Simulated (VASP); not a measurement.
# ZnO in VASP: further runs

ZnO is run at these levels: PBE+D3(BJ); tasks: single point.

Program: VASP 6.6.1. These are calculated values, not measurements. Logs are shortened: lines on timing, memory, paths and dates and some standing lists are left out, and cuts for length are marked.

## Step 1: The cell of the first run

The cell holds a slab with vacuum, 4 atoms: a = 3.271 Å, b = 3.271 Å, c = 32.600 Å, α = 90.00°, β = 90.00°, γ = 120.00°.

## Step 2: Single point, PBE+D3(BJ)

INCAR reads:

```
  PREC = Accurate
  ENCUT = 520
  EDIFF = 1E-6
  ISMEAR = 0
  SIGMA = 0.02
  LREAL = False
  LASPH = True
  NELM = 120
  ALGO = Normal
  ISIF = 2
  LWAVE = False
  LCHARG = False
  LDIPOL = True
  IDIPOL = 3
  DIPOL = 0.5 0.5 0.500
  GGA = PE
  IVDW = 12
  NBANDS = 26
  GGA_COMPAT = False
  NELMDL = -8
```

KPOINTS reads:

```
regular mesh
0
Gamma
  12 12 1
```

POSCAR reads:

```
ZnO
1.0
    3.2709157663      0.0000000000      0.0000000000
   -1.6354578832      2.8326961472      0.0000000000
    0.0000000000      0.0000000000     32.6000000000
Zn O
2 2
Direct
    0.3333333334      0.6666666667      0.4516856719
    0.1666666666      0.3333333333      0.5483143281
    0.6656884800      0.3313769601      0.4505084702
    0.8343115200      0.6686230399      0.5494915298
```

Potentials or basis: VASP PAW PBE potentials, release 64 (Zn, O).

Run with:

```
$ cat potpaw_PBE.64/Zn/POTCAR potpaw_PBE.64/O/POTCAR > POTCAR
$ mpirun -np 1 vasp_std > vasp.out
```

OUTCAR:

```text
PREC = Accurate
   ENCUT = 520
   EDIFF = 1E-6
   ISMEAR = 0
   LREAL = False
   LASPH = True
   NELM = 120
   ISIF = 2
   GGA = PE
   IVDW = 12
   NELMDL = -8
 IVDW          = 12

 ion  position               nearest neighbor table
   1  0.333  0.667  0.452-   3 1.88   3 1.89   3 1.89
   2  0.167  0.333  0.548-   4 1.88   4 1.89   4 1.89
   3  0.666  0.331  0.451-   1 1.88   1 1.89   1 1.89
   4  0.834  0.669  0.549-   2 1.88   2 1.89   2 1.89

  LATTYP: Found a hexagonal cell.
 ALAT       =     3.2709157663
 C/A-ratio  =     9.9666277976

  Lattice vectors:

 A1 = (   3.2709157663,   0.0000000000,   0.0000000000)
 A2 = (  -1.6354578832,   2.8326961472,   0.0000000000)
 A3 = (   0.0000000000,   0.0000000000,  32.6000000000)

Analysis of symmetry for initial positions (statically):
=====================================================================
 Subroutine PRICEL returns:
 Original cell was already a primitive cell.

 Routine SETGRP: Setting up the symmetry group for a
 hexagonal supercell.

 Subroutine GETGRP returns: Found  4 space group operations
 (whereof  2 operations were pure point group operations)
 out of a pool of 24 trial point group operations.

The static configuration has the point symmetry C_1h.
 The point group associated with its full space group is C_2h.

Analysis of symmetry for dynamics (positions and initial velocities):
=====================================================================
 Subroutine PRICEL returns:
 Original cell was already a primitive cell.

 Routine SETGRP: Setting up the symmetry group for a
 hexagonal supercell.

 Subroutine GETGRP returns: Found  4 space group operations
 (whereof  2 operations were pure point group operations)
 out of a pool of 24 trial point group operations.

The dynamic configuration has the point symmetry C_1h.
 The point group associated with its full space group is C_2h.

 Subroutine INISYM returns: Found  4 space group operations
 (whereof  2 operations are pure point group operations),
 and found     1 'primitive' translations

----------------------------------------------------------------------------------------

                                     Primitive cell

  volume of cell :     302.0556

  direct lattice vectors                    reciprocal lattice vectors
     3.270915766  0.000000000  0.000000000     0.305724779  0.176510284  0.000000000
    -1.635457883  2.832696147  0.000000000     0.000000000  0.353020567  0.000000000
     0.000000000  0.000000000 32.600000000     0.000000000  0.000000000  0.030674847

  length of vectors
     3.270915766  3.270915766 32.600000000     0.353020567  0.353020567  0.030674847

  position of ions in fractional coordinates (direct lattice)
     0.333333333  0.666666667  0.451685672
     0.166666667  0.333333333  0.548314328
     0.665688480  0.331376960  0.450508470
     0.834311520  0.668623040  0.549491530

  ion indices of the primitive-cell ions
   primitive index   ion index
                 1           1
                 2           2
                 3           3
                 4           4

----------------------------------------------------------------------------------------

 KPOINTS: regular mesh

Automatic generation of k-mesh.
 Grid dimensions read from file:
 generate k-points for:   12   12    1

 Generating k-lattice:

  Cartesian coordinates                     Fractional coordinates (reciprocal lattice)
     0.025477065  0.014709190  0.000000000     0.083333333  0.000000000  0.000000000
     0.000000000  0.029418381  0.000000000     0.000000000  0.083333333  0.000000000
     0.000000000  0.000000000  0.030674847     0.000000000  0.000000000  1.000000000

  Length of vectors
     0.029418381  0.029418381  0.030674847

  Shift w.r.t. Gamma in fractional coordinates (k-lattice)
     0.000000000  0.000000000  0.000000000

 Subroutine IBZKPT returns following result:
 ===========================================

 Found     43 irreducible k-points:

 Following reciprocal coordinates:
            Coordinates               Weight
  0.000000  0.000000  0.000000      1.000000
  0.083333  0.000000  0.000000      4.000000
  0.000000  0.083333  0.000000      2.000000
  0.166667  0.000000  0.000000      4.000000
  0.000000  0.166667  0.000000      2.000000
  0.250000  0.000000  0.000000      4.000000
[... 16 lines left out ...]
 -0.083333  0.416667  0.000000      4.000000
 -0.416667  0.333333  0.000000      4.000000
 [... further k-points ...]
   k-points           NKPTS =     43   k-points in BZ     NKDIM =     43   number of bands    NBANDS=     26
   number of dos      NEDOS =    301   number of ions     NIONS =      4
   total plane-waves  NPLWV = 144000
   dimension x,y,z NGX =    24 NGY =   24 NGZ =  250
   dimension x,y,z NGXF=    48 NGYF=   48 NGZF=  500
   ions per type =               2   2
   NGX,Y,Z   is equivalent  to a cutoff of  12.20, 12.20, 12.75 a.u.
   NGXF,Y,Z  is equivalent  to a cutoff of  24.40, 24.40, 25.50 a.u.
 SYSTEM =  unknown system
   PREC   = accura    normal or accurate (medium, high low for compatibility)
   ISTART =      0    job   : 0-new  1-cont  2-samecut
   ICHARG =      2    charge: 1-file 2-atom 10-const
   ISPIN  =      1    spin polarized calculation?
   LNONCOLLINEAR =      F non collinear calculations
   LSORBIT =      F    spin-orbit coupling
   LASPH  =      T    aspherical Exc in radial PAW
   ENCUT  =  520.0 eV  38.22 Ry    6.18 a.u.   6.08  6.08 60.61*2*pi/ulx,y,z
   NELM   =    120;   NELMIN=  2; NELMDL= -8     # of ELM steps
   EDIFF  = 0.1E-05   stopping-criterion for ELM
   LREAL  =      F    real-space projection
   EDIFFG = 0.1E-04   stopping-criterion for IOM
   NSW    =      0    number of steps for IOM
   IBRION =     -1    ionic relax: 0-MD 1-quasi-New 2-CG
   NFREE  =      0    steps in history (QN), initial steepest desc. (CG)
   ISIF   =      2    stress and relaxation
   ISYM   =      2    0-nonsym 1-usesym 2-fastsym
   POTIM  = 0.5000    time-step for ionic-motion
   TEBEG  =    0.0;   TEEND  =   0.0 temperature during run
   PSTRESS=    0.0 pullay stress
   NELECT =      36.0000    total number of electrons
   NUPDOWN=      -1.0000    fix difference up-down
   EMIN   =  10.00;   EMAX   =-10.00  energy-range for DOS
   EFERMI =   0.00;   METHOD = LEGACY
   ISMEAR =     0;   SIGMA  =   0.02  broadening in eV -4-tet -1-fermi 0-gaus
   EFERMI_NEDOS =   21; number of points for ismear=-14 and -15
   IALGO  =     38    algorithm
   IMIX   =      4    mixing-type and parameters
     AMIX     =   0.40;   BMIX     =  1.00
     AMIX_MAG =   1.60;   BMIX_MAG =  1.00
  volume/ion in A,a.u.               =      75.51       509.59
  Fermi-wavevector in a.u.,A,eV,Ry     =   0.805650  1.522459  8.831171  0.649073
  Thomas-Fermi vector in A             =   1.913935
   LORBIT       =      0    0 simple, 1 ext, 2 COOP (PROOUT), +10 PAW based schemes
   GGA     = PE    functional components
   LHFCALC =     F    Hartree Fock is set to
   AEXX    =    0.0000 exact exchange contribution
   IVDW    =    12    specifies the selected vdW correction
   LEPSILON=     F    determine dielectric tensor
   LRPA    =     F    only Hartree local field effects (RPA)
 non-spin polarized calculation
 Gauss-broadening in eV      SIGMA  =   0.02
  energy-cutoff  :      520.00
  volume of cell :      302.06
 maximum number of plane-waves:      8238
   NGX = 13   NGY = 13   NGZ =121

 dipolmoment           0.000000      0.000000     -0.000000 electrons x Angstroem

 number of electron      36.0000020 magnetization

 dipolmoment           0.000000      0.000000      0.000000 electrons x Angstroem

 Free energy of the ion-electron system (eV)
  ---------------------------------------------------
  ext. energy  EPLUGINS =         0.00000000
  ---------------------------------------------------
  free energy    TOTEN  =       -16.93876628 eV

  energy without entropy =      -16.93876628  energy(sigma->0) =      -16.93876628

 E-fermi :  -4.1441     XC(G=0):  -2.2046

 val. band max:       -4.2607680120   @ k =   0.0000   0.0000   0.0000
 cond. band min:      -3.0869034453   @ k =   0.0000   0.0000   0.0000
 fundamental gap:      1.1738645667
 Fermi energy:        -4.1440907038

 k-point     1 :       0.0000    0.0000    0.0000
  band No.  band energies     occupation
      1     -21.8710      2.00000
      2     -21.7739      2.00000
      3     -10.4741      2.00000
      4     -10.4730      2.00000
      5     -10.4715      2.00000
      6     -10.4690      2.00000
[... 18 lines left out ...]
     25       1.5752      0.00000
     26       2.2941      0.00000

 k-point     2 :       0.0833    0.0000    0.0000
  band No.  band energies     occupation
      1     -21.8382      2.00000
      2     -21.7433      2.00000
      3     -10.4904      2.00000
      4     -10.4830      2.00000
      5     -10.4256      2.00000
      6     -10.4255      2.00000
[... 18 lines left out ...]
     25       1.6861      0.00000
     26       2.4253      0.00000

 k-point     3 :       0.0000    0.0833    0.0000
  band No.  band energies     occupation
      1     -21.8379      2.00000
      2     -21.7433      2.00000
      3     -10.4931      2.00000
      4     -10.4850      2.00000
      5     -10.4250      2.00000
      6     -10.4203      2.00000
[... 572 lines left out ...]
 k-point    23 :      -0.0833    0.4167    0.0000
  band No.  band energies     occupation
      1     -21.4192      2.00000
      2     -21.3633      2.00000
      3     -10.3898      2.00000
      4     -10.3515      2.00000
      5      -9.6852      2.00000
      6      -9.6752      2.00000
[... 18 lines left out ...]
     25       4.0113      0.00000
     26       4.1547      0.00000

 k-point    24 :      -0.4167    0.3333    0.0000
  band No.  band energies     occupation
      1     -21.4248      2.00000
      2     -21.3615      2.00000
      3     -10.3815      2.00000
      4     -10.3601      2.00000
      5      -9.6935      2.00000
      6      -9.6908      2.00000
[... 18 lines left out ...]
     25       4.0033      0.00000
     26       4.4243      0.00000

 [... further k-points ...]

------------------------ aborting loop because EDIFF is reached ----------------------------------------

 vacuum level on the upper side and lower side of the slab       (xc-potential included)        -0.007        -0.007

 Edisp (eV)   -0.50203

 E8    (eV) :    -0.1991

  FORCE on cell =-STRESS in cart. coord.  units (eV):
  Direction    XX          YY          ZZ          XY          YZ          ZX
  --------------------------------------------------------------------------------------
  -------------------------------------------------------------------------------------
  Total       0.09165     0.75636    -0.03352    -0.00000     0.11072    -0.00000
  in kB       0.48611     4.01191    -0.17777    -0.00000     0.58730    -0.00000
  external pressure =        1.44 kB  Pullay stress =        0.00 kB

 VOLUME and BASIS-vectors are now :
 -----------------------------------------------------------------------------
  energy-cutoff  :      520.00
  volume of cell :      302.06
      direct lattice vectors                 reciprocal lattice vectors
     3.270915766  0.000000000  0.000000000     0.305724779  0.176510284  0.000000000
    -1.635457883  2.832696147  0.000000000     0.000000000  0.353020567  0.000000000
     0.000000000  0.000000000 32.600000000     0.000000000  0.000000000  0.030674847

 POSITION                                       TOTAL-FORCE (eV/Angst)
 -----------------------------------------------------------------------------------
      0.00000      1.88846     14.72495         0.000000     -0.039941      0.000509
     -0.00000      0.94423     17.87505        -0.000000      0.039941     -0.000509
      1.63546      0.93869     14.68658        -0.000000      0.005144     -0.004748
      1.63546      1.89401     17.91342         0.000000     -0.005144      0.004748
 -----------------------------------------------------------------------------------
    total drift:                               -0.000000      0.000000      0.000000

  FREE ENERGIE OF THE ION-ELECTRON SYSTEM (eV)
  ---------------------------------------------------
  free  energy   TOTEN  =       -17.4407968660 eV

  energy  without entropy=      -17.4407968660  energy(sigma->0) =      -17.44079687

 vacuum level on the upper side and lower side of the slab         1.011         1.011
```

It took 12 min on 1 thread of Oxide Virtual Turin-like, shared host; peak memory 0.53 GiB.

What came out:

| Item | Value |
| --- | --- |
| Free energy | -17.4408 eV |
| Largest force | 0.040 eV/Å |
| Band gap on the k mesh | 1.17 eV |
| Dispersion energy per atom | -0.126 eV |

Forces on the atoms (eV/Å):
```
Zn   0.000 -0.040  0.001
Zn   0.000  0.040 -0.001
O    0.000  0.005 -0.005
O    0.000 -0.005  0.005
```

Levels at points of the mesh, in eV from the valence-band top:
```tsv
k point	band 16	band 17	band 18	band 19	band 20	band 21
(0.00, 0.00, 0.00)	-0.04	-0.03	0.00	1.17	2.61	4.70
(0.50, 0.00, 0.00)	-1.90	-1.09	-0.83	4.89	5.83	6.48
(0.00, 0.50, 0.00)	-1.87	-1.17	-0.73	5.00	5.77	6.66
```

## Step 3: Single point, PBE+D3(BJ)

INCAR reads:

```
SYSTEM = ZnO
PREC = Accurate
ENCUT = 520
EDIFF = 1E-6
ISMEAR = 0
SIGMA = 0.02
LREAL = .FALSE.
LASPH = .TRUE.
NELM = 120
ALGO = Normal
ISIF = 2
LWAVE = .FALSE.
LCHARG = .FALSE.
LDIPOL = .TRUE.
IDIPOL = 3
DIPOL = 0.5 0.5 0.500
GGA = PE
IVDW = 12
NBANDS = 26
GGA_COMPAT = .FALSE.
NELMDL = -8
```

KPOINTS reads:

```
Automatic mesh
0
G
  12 12 1
  0 0 0
```

POSCAR is that of step 2.

Potentials or basis: VASP PAW PBE potentials, release 64 (Zn, O).

Run with:

```
$ cat potpaw_PBE.64/Zn/POTCAR potpaw_PBE.64/O/POTCAR > POTCAR
$ mpirun -np 1 vasp_std > vasp.out
```

OUTCAR:

```text
SYSTEM = ZnO
   PREC = Accurate
   ENCUT = 520
   EDIFF = 1E-6
   ISMEAR = 0
   LREAL = .FALSE.
   LASPH = .TRUE.
   NELM = 120
   ISIF = 2
   GGA = PE
   IVDW = 12
   NELMDL = -8
 IVDW          = 12

 ion  position               nearest neighbor table
   1  0.333  0.667  0.452-   3 1.88   3 1.89   3 1.89
   2  0.167  0.333  0.548-   4 1.88   4 1.89   4 1.89
   3  0.666  0.331  0.451-   1 1.88   1 1.89   1 1.89
   4  0.834  0.669  0.549-   2 1.88   2 1.89   2 1.89

  LATTYP: Found a hexagonal cell.
 ALAT       =     3.2709157663
 C/A-ratio  =     9.9666277976

  Lattice vectors:

 A1 = (   3.2709157663,   0.0000000000,   0.0000000000)
 A2 = (  -1.6354578832,   2.8326961472,   0.0000000000)
 A3 = (   0.0000000000,   0.0000000000,  32.6000000000)

Analysis of symmetry for initial positions (statically):
=====================================================================
 Subroutine PRICEL returns:
 Original cell was already a primitive cell.

 Routine SETGRP: Setting up the symmetry group for a
 hexagonal supercell.

 Subroutine GETGRP returns: Found  4 space group operations
[... 179 lines left out ...]
 fundamental gap:      1.1738645667
 Fermi energy:        -4.1440907038

 k-point     1 :       0.0000    0.0000    0.0000
  band No.  band energies     occupation
      1     -21.8710      2.00000
      2     -21.7739      2.00000
      3     -10.4741      2.00000
      4     -10.4730      2.00000
      5     -10.4715      2.00000
      6     -10.4690      2.00000
[... 685 lines left out ...]
     25       4.0033      0.00000
     26       4.4243      0.00000

 [... further k-points ...]

------------------------ aborting loop because EDIFF is reached ----------------------------------------

 vacuum level on the upper side and lower side of the slab       (xc-potential included)        -0.007        -0.007

 Edisp (eV)   -0.50203

 E8    (eV) :    -0.1991

  FORCE on cell =-STRESS in cart. coord.  units (eV):
  Direction    XX          YY          ZZ          XY          YZ          ZX
  --------------------------------------------------------------------------------------
  -------------------------------------------------------------------------------------
  Total       0.09165     0.75636    -0.03352    -0.00000     0.11072    -0.00000
  in kB       0.48611     4.01191    -0.17777    -0.00000     0.58730    -0.00000
  external pressure =        1.44 kB  Pullay stress =        0.00 kB

 VOLUME and BASIS-vectors are now :
 -----------------------------------------------------------------------------
  energy-cutoff  :      520.00
  volume of cell :      302.06
      direct lattice vectors                 reciprocal lattice vectors
     3.270915766  0.000000000  0.000000000     0.305724779  0.176510284  0.000000000
    -1.635457883  2.832696147  0.000000000     0.000000000  0.353020567  0.000000000
     0.000000000  0.000000000 32.600000000     0.000000000  0.000000000  0.030674847

 POSITION                                       TOTAL-FORCE (eV/Angst)
 -----------------------------------------------------------------------------------
      0.00000      1.88846     14.72495         0.000000     -0.039941      0.000509
     -0.00000      0.94423     17.87505        -0.000000      0.039941     -0.000509
      1.63546      0.93869     14.68658        -0.000000      0.005144     -0.004748
      1.63546      1.89401     17.91342         0.000000     -0.005144      0.004748
 -----------------------------------------------------------------------------------
    total drift:                               -0.000000      0.000000      0.000000

  FREE ENERGIE OF THE ION-ELECTRON SYSTEM (eV)
  ---------------------------------------------------
  free  energy   TOTEN  =       -17.4407968660 eV

  energy  without entropy=      -17.4407968660  energy(sigma->0) =      -17.44079687

 vacuum level on the upper side and lower side of the slab         1.011         1.011
```

stdout:

```text
POSCAR found type information on POSCAR ZnO
 POSCAR found :  2 types and       4 ions
 scaLAPACK will be used
 LDA part: xc-table for (Slater+PW92), standard interpolation
 POSCAR, INCAR and KPOINTS ok, starting setup
 FFT: planning ... GRIDC
 FFT: planning ... GRID_SOFT
 FFT: planning ... GRID
 WAVECAR not read
 entering main loop
```

Run time: 11 min. Hardware: 1 thread of Oxide Virtual Turin-like, shared host; peak memory 0.53 GiB.

Results:

```yaml
Free_energy: -17.4408 eV
Largest_force: 0.040 eV/Å
Band_gap_on_the_k_mesh: 1.17 eV
Dispersion_energy_per_atom: -0.126 eV
```

Forces in eV/Å, atoms in the order of the input:
```
Zn   0.000 -0.040  0.001
Zn   0.000  0.040 -0.001
O    0.000  0.005 -0.005
O    0.000 -0.005  0.005
```

Levels at points of the mesh, in eV from the valence-band top:
```
           k point  band 14  band 15  band 16  band 17  band 18  band 19  band 20  band 21  band 22  band 23
(0.00, 0.00, 0.00)    -2.02    -0.04    -0.04    -0.03     0.00     1.17     2.61     4.70     5.16     5.30
(0.50, 0.00, 0.00)    -3.62    -1.90    -1.90    -1.09    -0.83     4.89     5.83     6.48     7.23     8.06
(0.00, 0.50, 0.00)    -3.75    -1.96    -1.87    -1.17    -0.73     5.00     5.77     6.66     7.37     7.76
```
